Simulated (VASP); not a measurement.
# InSb (F-43m) in VASP: elastic constants with PBEsol

Aim: the elastic constants of InSb with PBEsol.

Program: VASP 6.6.1. These are calculated values, not measurements. Logs are shortened: lines on timing, memory, paths and dates and some standing lists are left out, and cuts for length are marked.

**1. The cell of the first run**

Symmetry: F-43m, No. 216, cubic system. Conventional cell: a = 6.182 Å, b = 6.182 Å, c = 6.182 Å, α = 90.00°, β = 90.00°, γ = 90.00°. In (site symmetry -43m) has 4 Sb at 2.68 Å within 3.5 Å. Within 3.5 Å of Sb (site symmetry -43m) lie 4 In at 2.68 Å.

**2. Elastic constants, PBEsol**

Contents of INCAR:

```
  ALGO = Normal
  EDIFF = 1E-8
  ENCUT = 600
  GGA = PS
  IBRION = 6
  ISIF = 3
  ISMEAR = -1
  LASPH = True
  LCHARG = False
  LREAL = False
  LWAVE = False
  NELM = 100
  NFREE = 2
  NSW = 1
  POTIM = 0.015
  PREC = Accurate
  SIGMA = 0.1
```

Contents of KPOINTS:

```
k-points
0
Gamma
  12 12 12
```

Contents of POSCAR:

```
InSb
1.0
    0.0000000000      3.0909535855      3.0909535855
    3.0909535855      0.0000000000      3.0909535855
    3.0909535855      3.0909535855      0.0000000000
In Sb
1 1
Direct
    0.0000000000      0.0000000000      0.0000000000
    0.7500000000      0.7500000000      0.7500000000
```

Potentials or basis: VASP PAW PBE potentials, release 64 (In_d, Sb).

Started as:

```console
$ cat potpaw_PBE.64/In_d/POTCAR potpaw_PBE.64/Sb/POTCAR > POTCAR
$ mpirun -np 1 vasp_std > vasp.out
```

OUTCAR:

```text
EDIFF = 1E-8
   ENCUT = 600
   GGA = PS
   IBRION = 6
   ISIF = 3
   ISMEAR = -1
   LASPH = True
   LREAL = False
   NELM = 100
   NFREE = 2
   NSW = 1
   POTIM = 0.015
   PREC = Accurate

 ion  position               nearest neighbor table
   1  0.000  0.000  0.000-   2 2.68   2 2.68   2 2.68   2 2.68
   2  0.750  0.750  0.750-   1 2.68   1 2.68   1 2.68   1 2.68

  LATTYP: Found a face centered cubic cell.
 ALAT       =     6.1819071710

  Lattice vectors:

 A1 = (   0.0000000000,   3.0909535855,   3.0909535855)
 A2 = (   3.0909535855,   0.0000000000,   3.0909535855)
 A3 = (   3.0909535855,   3.0909535855,   0.0000000000)

Analysis of symmetry for initial positions (statically):
=====================================================================
 Subroutine PRICEL returns:
 Original cell was already a primitive cell.

 Routine SETGRP: Setting up the symmetry group for a
 face centered cubic supercell.

 Subroutine GETGRP returns: Found 24 space group operations
 (whereof 24 operations were pure point group operations)
 out of a pool of 48 trial point group operations.

The static configuration has the point symmetry T_d .

Analysis of symmetry for dynamics (positions and initial velocities):
=====================================================================
 Subroutine PRICEL returns:
 Original cell was already a primitive cell.

 Routine SETGRP: Setting up the symmetry group for a
 face centered cubic supercell.

 Subroutine GETGRP returns: Found 24 space group operations
 (whereof 24 operations were pure point group operations)
 out of a pool of 48 trial point group operations.

The dynamic configuration has the point symmetry T_d .

 Subroutine INISYM returns: Found 24 space group operations
[... 714 lines left out ...]
      1      -8.4444      2.00000
      2      -8.3145      2.00000
      3      -8.3092      2.00000
      4      -8.2186      2.00000
      5      -8.2133      2.00000
      6      -3.2083      2.00000
      7       0.3414      2.00000
      8       3.7115      2.00000
      9       4.9990      2.00000
     10       8.4658      0.00000
     11      10.2727      0.00000
     12      11.1486      0.00000
     13      13.3096      0.00000

 [... further k-points ...]

------------------------ aborting loop because EDIFF is reached ----------------------------------------

  FORCE on cell =-STRESS in cart. coord.  units (eV):
  Direction    XX          YY          ZZ          XY          YZ          ZX
  --------------------------------------------------------------------------------------
  -------------------------------------------------------------------------------------
  Total        3.7054005      3.7091499      3.7091499      0.0000000     -0.2091263      0.0000000
  in kB      100.5167159    100.6184265    100.6184265      0.0000000     -5.6729868      0.0000000
  external PRESSURE =     100.5845230 kB  Pullay stress =       0.0000000 kB
[... 17 lines left out ...]
  FREE ENERGIE OF THE ION-ELECTRON SYSTEM (eV)
  ---------------------------------------------------
  free  energy   TOTEN  =        -7.4237724194 eV

  energy  without entropy=       -7.4232802879  energy(sigma->0) =       -7.42352635

 INTERNAL STRAIN TENSORS FROM STRAINED CELLS
 ============================================

 INTERNAL STRAIN TENSOR FOR ION    1 for displacements in x,y,z  (eV/Angst):
          X           Y           Z          XY          YZ          ZX
  --------------------------------------------------------------------------------
  x     0.00000     0.00000     0.00000     0.00000   -13.95948     0.00000
  y     0.00000     0.00000     0.00000     0.00000     0.00000   -13.95919
  z    -0.00000     0.00000     0.00000   -13.95933     0.00000    -0.00000

 INTERNAL STRAIN TENSORS FROM DISPLACED ATOMS
 ============================================

 INTERNAL STRAIN TENSOR FOR ION    1 for displacements in x,y,z  (eV/Angst):
          X           Y           Z          XY          YZ          ZX
  --------------------------------------------------------------------------------
  x     0.00000     0.00000     0.00000     0.00000   -13.94915     0.00000
  y     0.00000    -0.00000     0.00000     0.00000     0.00000   -13.94915
  z     0.00000     0.00000     0.00000   -13.94915     0.00000     0.00000

 INTERNAL STRAIN TENSOR FOR ION    2 for displacements in x,y,z  (eV/Angst):
          X           Y           Z          XY          YZ          ZX
  --------------------------------------------------------------------------------
  x     0.00000    -0.00000    -0.00000     0.00000    13.94452     0.00000
  y     0.00000    -0.00000     0.00000     0.00000     0.00000    13.94452
  z    -0.00000    -0.00000     0.00000    13.94452     0.00000     0.00000

 Eigenvectors and eigenvalues of the dynamical matrix
 ----------------------------------------------------

   1 f  =    6.406829 THz    40.255293 2PiTHz  213.708806 cm-1    26.496503 meV
             X         Y         Z           dx          dy          dz
      0.000000  0.000000  0.000000     0.717178    0.000000    0.000000
      4.636430  4.636430  4.636430    -0.696890    0.000000    0.000000
[... 21 lines left out ...]
   6 f/i=    0.001939 THz     0.012183 2PiTHz    0.064679 cm-1     0.008019 meV
             X         Y         Z           dx          dy          dz
      0.000000  0.000000  0.000000    -0.525057   -0.228874    0.396972
      4.636430  4.636430  4.636430    -0.540343   -0.235537    0.408529

--------------------------------------------------------------------------------------------------------

 ELASTIC MODULI CONTR FROM IONIC RELAXATION (kBar)
 Direction    XX          YY          ZZ          XY          YZ          ZX
 --------------------------------------------------------------------------------
 XX          -0.0000      0.0000      0.0000      0.0000     -0.0000     -0.0000
 YY           0.0000     -0.0000      0.0000      0.0000      0.0000      0.0000
 ZZ           0.0000      0.0000     -0.0000     -0.0000      0.0000     -0.0000
 XY           0.0000      0.0000     -0.0000   -531.6612     -0.0000      0.0000
 YZ          -0.0000      0.0000      0.0000     -0.0000   -531.6612     -0.0000
 ZX          -0.0000      0.0000     -0.0000      0.0000     -0.0000   -531.6612
 --------------------------------------------------------------------------------

 TOTAL ELASTIC MODULI (kBar)
 Direction    XX          YY          ZZ          XY          YZ          ZX
 --------------------------------------------------------------------------------
 XX         918.1249    693.1243    693.1243      0.0000     -0.0000     -0.0000
 YY         693.1243    918.1249    693.1243      0.0000      0.0000      0.0000
 ZZ         693.1243    693.1243    918.1249     -0.0000      0.0000     -0.0000
 XY           0.0000      0.0000     -0.0000    259.5176     -0.0000      0.0000
 YZ          -0.0000      0.0000      0.0000     -0.0000    259.5176     -0.0000
 ZX          -0.0000      0.0000     -0.0000      0.0000     -0.0000    259.5176
 --------------------------------------------------------------------------------
```

OSZICAR:

```text
N       E                     dE             d eps       ncg     rms          rms(c)
DAV:   1     0.119528481016E+03    0.11953E+03   -0.89636E+03  1872   0.161E+03
DAV:   2     0.587042993699E+00   -0.11894E+03   -0.11613E+03  1937   0.338E+02
[... 213 lines left out ...]
DAV:   2    -0.742382121412E+01   -0.43401E-03   -0.54561E-03  9268   0.634E-01    0.631E-02
DAV:   3    -0.742377598169E+01    0.45232E-04   -0.13850E-04  8110   0.141E-01    0.203E-02
DAV:   4    -0.742377227598E+01    0.37057E-05   -0.18750E-05 11530   0.491E-02    0.724E-03
DAV:   5    -0.742377238640E+01   -0.11042E-06   -0.89686E-07  7965   0.987E-03    0.329E-03
DAV:   6    -0.742377241131E+01   -0.24912E-07   -0.12370E-07  9242   0.333E-03    0.660E-04
DAV:   7    -0.742377241942E+01   -0.81050E-08   -0.10674E-08  4597   0.135E-03
  17 F= -.74237724E+01 E0= -.74235264E+01  d E =-.492131E-03
```

stdout:

```text
POSCAR found type information on POSCAR InSb
 POSCAR found :  2 types and       2 ions
 scaLAPACK will be used
 -----------------------------------------------------------------------------
|                                                                             |
|                                                                             |
|     You enforced a specific xc type in the INCAR file but a different       |
|     I HOPE YOU KNOW WHAT YOU ARE DOING!                                     |
|                                                                             |
[... 33 lines left out ...]
 Finite differences progress:
 bond charge predicted
 Finite differences progress:
 bond charge predicted
 Finite differences progress:
 bond charge predicted
 Finite differences progress:
 bond charge predicted
 Finite differences progress:
 bond charge predicted
 Finite differences progress:
```

It took 27 min on 1 thread of AMD EPYC 9R45 (Zen 5), shared host; peak memory 0.81 GiB.

Results:

```yaml
Elastic_constants_C11_C12_C44: 102, 79, 26 GPa
Voigt_bulk_modulus: 87 GPa
Highest_phonon_frequency_at_Γ_LO-TO_splitting_left_out: 214 cm⁻¹
```

Phonon frequencies in cm⁻¹ (negative: imaginary):
| q point | frequencies |
| --- | --- |
| (0.000, 0.000, 0.000) | 0 0 0 214 214 214 |

Elastic tensor in Voigt notation (GPa, in the Cartesian axes of the cell as first typed):
```
102  79  79   0   0   0
 79 102  79   0   0   0
 79  79 102   0   0   0
  0   0   0  26   0   0
  0   0   0   0  26   0
  0   0   0   0   0  26
```

Clamped-ion elastic tensor (GPa):
```
102  79  79   0   0   0
 79 102  79   0   0   0
 79  79 102   0   0   0
  0   0   0  79   0   0
  0   0   0   0  79   0
  0   0   0   0   0  79
```

Pressure term: the cell is under a pressure of 10.1 GPa, the mean of the first three numbers on OUTCAR's first "in kB" line. That line isn't among those quoted here. VASP's IBRION = 6 tables leave the pressure out of the nine constants of the upper-left block (C11, C12, …, C33). This is a convention, and it matters only for a stressed cell: the moduli and the test of stability need the slopes of stress against strain, which include it. So 10.1 GPa was added to those nine, and the others, such as C44, are unchanged. That makes C11 102 GPa in place of 92, and the Voigt bulk modulus 87 GPa in place of 77. The table in the OUTCAR excerpt is as VASP printed it.

Caveat: the cell is under stress, which shifts elastic constants; the PAW data sets were made with another functional, which shifts forces and pressure a little; spin-orbit coupling is left out, which moves the levels of the heavy elements.
